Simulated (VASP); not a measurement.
# RbCl7 (Fm-3m) in VASP: single point with PBE

Aim: the single point of RbCl7 with PBE.

Everything below comes from runs of VASP 6.6.1. Logs are shortened: lines on timing, memory, paths and dates and some standing lists are left out, and cuts for length are marked.

### Step 1. The cell of the first run

The structure is cubic, space group Fm-3m (No. 225). Conventional cell: a = 9.717 Å, b = 9.717 Å, c = 9.717 Å, α = 90.00°, β = 90.00°, γ = 90.00°. Rb (site symmetry m-3m) has 12 Cl at 3.44 Å within 4.5 Å. Within 4.5 Å of Cl (site symmetry mmm) lie 2 Rb at 3.44 Å and 10 Cl at 3.44 Å. Cl (site symmetry m-3m) has 12 Cl at 3.44 Å within 4.5 Å.

The cell was generated, and may not be a known phase.

### Step 2. Single point, PBE

INCAR

```
SYSTEM = RbCl7
PREC = Accurate
ENCUT = 520
EDIFF = 1E-7
ISMEAR = 0
SIGMA = 0.1
LREAL = .FALSE.
LASPH = .TRUE.
NELM = 80
ALGO = Normal
ISIF = 2
LWAVE = .FALSE.
LCHARG = .FALSE.
GGA = PE
NBANDS = 39
```

KPOINTS

```
regular mesh
0
G
  4 4 4
  0 0 0
```

POSCAR

```
RbCl7
1.0
    0.0000000000      4.8586099200      4.8586099200
    4.8586099200      0.0000000000      4.8586099200
    4.8586099200      4.8586099200      0.0000000000
Rb Cl
1 7
Direct
    0.0000000000      0.0000000000      0.0000000000
    0.5000000000      0.0000000000      0.0000000000
    0.0000000000      0.5000000000      0.5000000000
    0.0000000000      0.5000000000      0.0000000000
    0.5000000000      0.0000000000      0.5000000000
    0.0000000000      0.0000000000      0.5000000000
    0.5000000000      0.5000000000      0.0000000000
    0.5000000000      0.5000000000      0.5000000000
```

Potentials or basis: VASP PAW PBE potentials, release 64 (Rb_sv, Cl).

The run is started by

```sh
cat potpaw_PBE.64/Rb_sv/POTCAR potpaw_PBE.64/Cl/POTCAR > POTCAR
mpirun -np 1 vasp_std > vasp.out
```

OUTCAR:

```text
SYSTEM = RbCl7
   PREC = Accurate
   ENCUT = 520
   EDIFF = 1E-7
   ISMEAR = 0
   LREAL = .FALSE.
   LASPH = .TRUE.
   NELM = 80
   ISIF = 2
   GGA = PE

 ion  position               nearest neighbor table
   1  0.000  0.000  0.000-   2 3.44   4 3.44   6 3.44   3 3.44   5 3.44   6 3.44   3 3.44   4 3.44
                             7 3.44   2 3.44   5 3.44   7 3.44
   2  0.500  0.000  0.000-   1 3.44   1 3.44
   3  0.000  0.500  0.500-   1 3.44   1 3.44
   4  0.000  0.500  0.000-   1 3.44   1 3.44
   5  0.500  0.000  0.500-   1 3.44   1 3.44
   6  0.000  0.000  0.500-   1 3.44   1 3.44
   7  0.500  0.500  0.000-   1 3.44   1 3.44
   8  0.500  0.500  0.500-

  LATTYP: Found a face centered cubic cell.
 ALAT       =     9.7172198400

  Lattice vectors:

 A1 = (   0.0000000000,   4.8586099200,   4.8586099200)
 A2 = (   4.8586099200,   0.0000000000,   4.8586099200)
 A3 = (   4.8586099200,   4.8586099200,   0.0000000000)

Analysis of symmetry for initial positions (statically):
=====================================================================
 Subroutine PRICEL returns:
 Original cell was already a primitive cell.

 Routine SETGRP: Setting up the symmetry group for a
 face centered cubic supercell.

 Subroutine GETGRP returns: Found 48 space group operations
 (whereof 48 operations were pure point group operations)
 out of a pool of 48 trial point group operations.

The static configuration has the point symmetry O_h .

Analysis of symmetry for dynamics (positions and initial velocities):
=====================================================================
 Subroutine PRICEL returns:
 Original cell was already a primitive cell.

 Routine SETGRP: Setting up the symmetry group for a
 face centered cubic supercell.

 Subroutine GETGRP returns: Found 48 space group operations
 (whereof 48 operations were pure point group operations)
 out of a pool of 48 trial point group operations.

The dynamic configuration has the point symmetry O_h .

 Subroutine INISYM returns: Found 48 space group operations
 (whereof 48 operations are pure point group operations),
 and found     1 'primitive' translations

----------------------------------------------------------------------------------------

                                     Primitive cell

  volume of cell :     229.3856

  direct lattice vectors                    reciprocal lattice vectors
     0.000000000  4.858609920  4.858609920    -0.102910093  0.102910093  0.102910093
     4.858609920  0.000000000  4.858609920     0.102910093 -0.102910093  0.102910093
     4.858609920  4.858609920  0.000000000     0.102910093  0.102910093 -0.102910093

  length of vectors
     6.871112043  6.871112043  6.871112043     0.178245510  0.178245510  0.178245510

  position of ions in fractional coordinates (direct lattice)
     0.000000000  0.000000000  0.000000000
     0.500000000  0.000000000  0.000000000
     0.000000000  0.500000000  0.500000000
     0.000000000  0.500000000  0.000000000
     0.500000000  0.000000000  0.500000000
     0.000000000  0.000000000  0.500000000
     0.500000000  0.500000000  0.000000000
     0.500000000  0.500000000  0.500000000

  ion indices of the primitive-cell ions
   primitive index   ion index
                 1           1
                 2           2
                 3           3
                 4           4
                 5           5
                 6           6
                 7           7
                 8           8

----------------------------------------------------------------------------------------

 KPOINTS: regular mesh

Automatic generation of k-mesh.
 Grid dimensions read from file:
 generate k-points for:    4    4    4

 Generating k-lattice:

  Cartesian coordinates                     Fractional coordinates (reciprocal lattice)
    -0.025727523  0.025727523  0.025727523     0.250000000  0.000000000  0.000000000
     0.025727523 -0.025727523  0.025727523     0.000000000  0.250000000  0.000000000
     0.025727523  0.025727523 -0.025727523     0.000000000  0.000000000  0.250000000

  Length of vectors
     0.044561378  0.044561378  0.044561378

  Shift w.r.t. Gamma in fractional coordinates (k-lattice)
     0.000000000  0.000000000  0.000000000

 Subroutine IBZKPT returns following result:
 ===========================================

 Found      8 irreducible k-points:

 Following reciprocal coordinates:
            Coordinates               Weight
  0.000000  0.000000  0.000000      1.000000
  0.250000  0.000000  0.000000      8.000000
  0.500000  0.000000  0.000000      4.000000
  0.250000  0.250000  0.000000      6.000000
  0.500000  0.250000  0.000000     24.000000
 -0.250000  0.250000  0.000000     12.000000
  0.500000  0.500000  0.000000      3.000000
 -0.250000  0.500000  0.250000      6.000000
   k-points           NKPTS =      8   k-points in BZ     NKDIM =      8   number of bands    NBANDS=     39
   number of dos      NEDOS =    301   number of ions     NIONS =      8
   total plane-waves  NPLWV = 157464
   dimension x,y,z NGX =    54 NGY =   54 NGZ =   54
   dimension x,y,z NGXF=   108 NGYF=  108 NGZF=  108
   ions per type =               1   7
   NGX,Y,Z   is equivalent  to a cutoff of  13.07, 13.07, 13.07 a.u.
   NGXF,Y,Z  is equivalent  to a cutoff of  26.13, 26.13, 26.13 a.u.
 SYSTEM =  RbCl7
   PREC   = accura    normal or accurate (medium, high low for compatibility)
   ISTART =      0    job   : 0-new  1-cont  2-samecut
   ICHARG =      2    charge: 1-file 2-atom 10-const
   ISPIN  =      1    spin polarized calculation?
   LNONCOLLINEAR =      F non collinear calculations
   LSORBIT =      F    spin-orbit coupling
   LASPH  =      T    aspherical Exc in radial PAW
   ENCUT  =  520.0 eV  38.22 Ry    6.18 a.u.  12.78 12.78 12.78*2*pi/ulx,y,z
   NELM   =     80;   NELMIN=  2; NELMDL= -5     # of ELM steps
   EDIFF  = 0.1E-06   stopping-criterion for ELM
   LREAL  =      F    real-space projection
   EDIFFG = 0.1E-05   stopping-criterion for IOM
   NSW    =      0    number of steps for IOM
   IBRION =     -1    ionic relax: 0-MD 1-quasi-New 2-CG
   NFREE  =      0    steps in history (QN), initial steepest desc. (CG)
   ISIF   =      2    stress and relaxation
   ISYM   =      2    0-nonsym 1-usesym 2-fastsym
   POTIM  = 0.5000    time-step for ionic-motion
   TEBEG  =    0.0;   TEEND  =   0.0 temperature during run
   PSTRESS=    0.0 pullay stress
   NELECT =      58.0000    total number of electrons
   NUPDOWN=      -1.0000    fix difference up-down
   EMIN   =  10.00;   EMAX   =-10.00  energy-range for DOS
   EFERMI =   0.00;   METHOD = LEGACY
   ISMEAR =     0;   SIGMA  =   0.10  broadening in eV -4-tet -1-fermi 0-gaus
   EFERMI_NEDOS =   21; number of points for ismear=-14 and -15
   IALGO  =     38    algorithm
   IMIX   =      4    mixing-type and parameters
     AMIX     =   0.40;   BMIX     =  1.00
     AMIX_MAG =   1.60;   BMIX_MAG =  1.00
  volume/ion in A,a.u.               =      28.67       193.50
  Fermi-wavevector in a.u.,A,eV,Ry     =   1.035211  1.956265 14.580839  1.071661
  Thomas-Fermi vector in A             =   2.169543
   LORBIT       =      0    0 simple, 1 ext, 2 COOP (PROOUT), +10 PAW based schemes
   GGA     = PE    functional components
   LHFCALC =     F    Hartree Fock is set to
   AEXX    =    0.0000 exact exchange contribution
   IVDW    =     0    specifies the selected vdW correction
   LEPSILON=     F    determine dielectric tensor
   LRPA    =     F    only Hartree local field effects (RPA)
 non-spin polarized calculation
 Gauss-broadening in eV      SIGMA  =   0.10
  energy-cutoff  :      520.00
  volume of cell :      229.39
 maximum number of plane-waves:      6218
 NGX is ok and might be reduce to    54

 number of electron      57.9999997 magnetization

 Free energy of the ion-electron system (eV)
  ---------------------------------------------------
  ext. energy  EPLUGINS =         0.00000000
  ---------------------------------------------------
  free energy    TOTEN  =       -11.84415433 eV

  energy without entropy =      -11.73643200  energy(sigma->0) =      -11.79029316

 E-fermi :  -1.0480     XC(G=0):  -8.2071

 val. band max:       -1.0522461663   @ k =  -0.2500   0.2500   0.0000
 cond. band min:      -1.0461446678   @ k =   0.5000   0.5000   0.0000
 fundamental gap:      0.0061014985
 Fermi energy:        -1.0479778319

 k-point     1 :       0.0000    0.0000    0.0000
  band No.  band energies     occupation
      1     -24.7903      2.00000
      2     -14.7036      2.00000
      3     -14.0184      2.00000
      4     -14.0184      2.00000
      5     -14.0184      2.00000
      6     -13.9067      2.00000
[... 31 lines left out ...]
     38       7.5764      0.00000
     39       7.6413      0.00000

 k-point     2 :       0.2500    0.0000    0.0000
  band No.  band energies     occupation
      1     -24.7901      2.00000
      2     -14.6199      2.00000
      3     -14.1206      2.00000
      4     -13.9846      2.00000
      5     -13.9846      2.00000
      6     -13.9229      2.00000
[... 31 lines left out ...]
     38       8.0826      0.00000
     39       8.2014      0.00000

 k-point     3 :       0.5000    0.0000    0.0000
  band No.  band energies     occupation
      1     -24.7899      2.00000
      2     -14.4580      2.00000
      3     -14.3066      2.00000
      4     -13.9329      2.00000
      5     -13.8998      2.00000
      6     -13.8998      2.00000
[... 31 lines left out ...]
     38       8.9594      0.00000
     39       9.1414      0.00000

 k-point     4 :       0.2500    0.2500    0.0000
  band No.  band energies     occupation
      1     -24.7901      2.00000
      2     -14.5909      2.00000
      3     -14.0313      2.00000
      4     -14.0313      2.00000
      5     -14.0273      2.00000
      6     -13.9817      2.00000
[... 31 lines left out ...]
     38       8.2731      0.00000
     39       8.3365      0.00000

 k-point     5 :       0.5000    0.2500    0.0000
  band No.  band energies     occupation
      1     -24.7899      2.00000
      2     -14.4248      2.00000
      3     -14.2291      2.00000
      4     -14.0753      2.00000
      5     -14.0013      2.00000
      6     -13.9225      2.00000
[... 31 lines left out ...]
     38       9.1000      0.00000
     39       9.2185      0.00000

 k-point     6 :      -0.2500    0.2500    0.0000
  band No.  band energies     occupation
      1     -24.7899      2.00000
      2     -14.4926      2.00000
      3     -14.1819      2.00000
      4     -14.0940      2.00000
      5     -13.9214      2.00000
      6     -13.9072      2.00000
[... 31 lines left out ...]
     38       8.6962      0.00000
     39       8.9308      0.00000

 k-point     7 :       0.5000    0.5000    0.0000
  band No.  band energies     occupation
      1     -24.7898      2.00000
      2     -14.3340      2.00000
      3     -14.2546      2.00000
      4     -14.0440      2.00000
      5     -14.0440      2.00000
      6     -14.0362      2.00000
[... 31 lines left out ...]
     38       9.5023      0.00000
     39       9.8578      0.00000

 k-point     8 :      -0.2500    0.5000    0.2500
  band No.  band energies     occupation
      1     -24.7898      2.00000
      2     -14.2579      2.00000
      3     -14.2479      2.00000
      4     -14.2479      2.00000
      5     -14.0372      2.00000
      6     -13.8621      2.00000
[... 31 lines left out ...]
     38       9.4695      0.00000
     39       9.5357      0.00000

------------------------ aborting loop because EDIFF is reached ----------------------------------------

  FORCE on cell =-STRESS in cart. coord.  units (eV):
  Direction    XX          YY          ZZ          XY          YZ          ZX
  --------------------------------------------------------------------------------------
  -------------------------------------------------------------------------------------
  Total       -3.1379468     -3.1379468     -3.1379468      0.0000000      0.0000000     -0.0000000
  in kB      -21.9174520    -21.9174520    -21.9174520      0.0000000      0.0000000     -0.0000000
  external PRESSURE =     -21.9174520 kB  Pullay stress =       0.0000000 kB

 VOLUME and BASIS-vectors are now :
 -----------------------------------------------------------------------------
  energy-cutoff  :      520.00
  volume of cell :      229.39
      direct lattice vectors                 reciprocal lattice vectors
     0.000000000  4.858609920  4.858609920    -0.102910093  0.102910093  0.102910093
     4.858609920  0.000000000  4.858609920     0.102910093 -0.102910093  0.102910093
     4.858609920  4.858609920  0.000000000     0.102910093  0.102910093 -0.102910093

 POSITION                                       TOTAL-FORCE (eV/Angst)
 -----------------------------------------------------------------------------------
      0.00000      0.00000      0.00000         0.000000      0.000000     -0.000000
      0.00000      2.42930      2.42930         0.000000      0.000000     -0.000000
      4.85861      2.42930      2.42930        -0.000000     -0.000000      0.000000
      2.42930      0.00000      2.42930         0.000000     -0.000000     -0.000000
      2.42930      4.85861      2.42930         0.000000      0.000000     -0.000000
      2.42930      2.42930      0.00000         0.000000      0.000000     -0.000000
      2.42930      2.42930      4.85861         0.000000      0.000000      0.000000
      4.85861      4.85861      4.85861         0.000000      0.000000      0.000000
 -----------------------------------------------------------------------------------
    total drift:                               -0.000000      0.000000     -0.000000

  FREE ENERGIE OF THE ION-ELECTRON SYSTEM (eV)
  ---------------------------------------------------
  free  energy   TOTEN  =       -11.8441543281 eV

  energy  without entropy=      -11.7364319982  energy(sigma->0) =      -11.79029316
```

It took 3.1 min on 1 thread of Intel Xeon 8481C, shared host; peak memory 0.41 GiB.

What came out:

```yaml
Free_energy: -11.8442 eV
Pressure: -2.2 GPa
Band_gap_on_the_k_mesh: zero (bands 29 and 30 overlap by 0.12 eV)
```
